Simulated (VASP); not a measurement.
PtSe2, a slab with vacuum:

```
Pt Se
1.0
     3.81387    0.00000    0.00000
    -1.90694    3.30291    0.00000
     0.00000    0.00000   30.06206
Pt Se
1 2
Direct
  0.00000 0.00000 0.29938
  0.33333 0.66667 0.34131
  0.66667 0.33333 0.25745
```

This cell differs from its parent crystal: strain +3.0%.

Base run:

```yaml
Program: VASP 6.6.1
Functional: r2SCAN
Potentials_or_basis: VASP PAW PBE potentials, release 64 (Pt, Se)
Cutoff: 520 eV
k_mesh: 12 × 12 × 1
Occupations: gaussian, width 0.01 eV
Spin: no spin polarisation
```

Its results: band gap on the k mesh 1.45 eV (least direct gap 1.56 eV); largest force 0.006 eV/Å.

Problem. The run is repeated on the same cell with these changes: functional from r2SCAN to HSE06; k mesh from 12 × 12 × 1 to 6 × 6 × 1. What comes out?

Solution. Band gap on the k mesh 2.19 eV; largest force 0.277 eV/Å.

Several settings changed at once.

Caveats: the PAW data sets were made with another functional, which shifts forces and pressure a little; spin-orbit coupling is left out, which moves the levels of the heavy elements.

A k mesh can miss the band edges.

Wall-clock times with 3 atoms in the input: r2SCAN single point, 12 min on one MPI rank of Intel Xeon Platinum 8559C (Emerald Rapids); HSE06 single point, 55 min on one MPI rank of Intel Xeon 8259CL. Launch command: `mpirun -np 1 vasp_std > vasp.out`. This isn't a like-for-like benchmark. The hosts were shared with other jobs.
